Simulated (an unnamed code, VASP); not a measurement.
## BN in VASP and in the unnamed code

File POSCAR:

```
BN
1.0
    2.5766444250      0.0000000000      0.0000000000
    0.0000000000      6.9191743570      0.0000000000
    0.0000000000      0.0000000000      4.3020127816
B N
4 4
Direct
    0.5000000000      0.0000000000      0.5011494845
    0.5000000000      0.5000000000      0.0011494845
    0.0000000000      0.0000000000      0.0011494845
    0.0000000000      0.5000000000      0.5011494845
    0.5000000000      0.0000000000      0.1655505055
    0.5000000000      0.5000000000      0.6655505055
    0.0000000000      0.0000000000      0.6655505055
    0.0000000000      0.5000000000      0.1655505055
```

File INCAR.step1:

```
PREC = Accurate
ENCUT = 660
ISMEAR = 0
SIGMA = 0.02
LREAL = False
LASPH = True
NELM = 120
NBANDS = 26
GGA = PE
ALGO = Normal
EDIFF = 1E-5
LWAVE = True
LCHARG = False
GGA_COMPAT = False
```

INCAR.step2

```
PREC = Accurate
ENCUT = 660
EDIFF = 1E-6
ISMEAR = 0
SIGMA = 0.02
LREAL = False
LASPH = True
NELM = 120
ALGO = Normal
ISIF = 2
LWAVE = False
LCHARG = True
METAGGA = R2SCAN
LMIXTAU = True
LELF = True
LVHAR = True
NBANDS = 26
ISTART = 1
GGA_COMPAT = False
```

Contents of KPOINTS:

```
Automatic mesh
0
Gamma
  10 4 6
```

Input for the unnamed code:

```yaml
crystal:
  lattice:
    - [2.576644425, 0.0, 0.0]
    - [0.0, 6.919174357, 0.0]
    - [0.0, 0.0, 4.3020127816]
  atoms:
    - { symbol: B, position: [0.5, 0.0, 0.5011494845] }
    - { symbol: B, position: [0.5, 0.5, 0.0011494845] }
    - { symbol: B, position: [0.0, 0.0, 0.0011494845] }
    - { symbol: B, position: [0.0, 0.5, 0.5011494845] }
    - { symbol: "N", position: [0.5, 0.0, 0.1655505055] }
    - { symbol: "N", position: [0.5, 0.5, 0.6655505055] }
    - { symbol: "N", position: [0.0, 0.0, 0.6655505055] }
    - { symbol: "N", position: [0.0, 0.5, 0.1655505055] }
basis:
  ecutwfc: 500
kpoints:
  mp_grid: { grid: [10, 4, 6] }
  band_path: { path: [VBM, CBM], npoints: 2 }
hamiltonian:
  xc: r2scan
scf:
  occupations: { method: gaussian, width: 0.02 }
output:
  forces: true
  stress: true
  eigenvalues: true
checkpoint:
  read: start.run
  write: ck
  compress: false
  write_wavefunctions: false
  write_every: 100000
```

Alike in both runs: task single point; functional r2SCAN; k mesh 10 × 4 × 6; occupations gaussian, width 0.02 eV; no spin polarisation.

|  | VASP | unnamed code |
| --- | --- | --- |
| version | VASP 6.6.1 | unnamed code |
| potentials or method | VASP PAW PBE potentials, release 64 (B, N) | scalar-relativistic, plane waves, PAW |
| plane-wave cutoff (eV) | 660 | 500 |
| valence electrons in the cell | 32 | 32 |

|  | VASP | unnamed code | unnamed code less VASP |
| --- | --- | --- | --- |
| gap on the k mesh at the Fermi level (eV) | 4.35 | 4.33 | -0.028 |
| least direct gap on the mesh (eV) | 4.63 | 4.60 | -0.036 |
| pressure (GPa) | -7.4 | -7.8 | -0.38 |
| traceless stress, the component that is largest in VASP (GPa) | -15.25 | -15.53 | -0.280 |

VASP's potentials were made for PBE, not for r2SCAN.

Cost of the runs:

- unnamed code: 47 s of wall time on 1 thread of an Intel Xeon Platinum 8375C (Ice Lake), started by `dft run input.yaml --threads 1 --pin off --max-ram 2560MiB --backend cpu --events-out ev --progress --plain --runs-dir out`.

Each run was timed once on a host shared with other jobs, which can slow it. A time includes anything else that the run computed. The unnamed code was a development build.
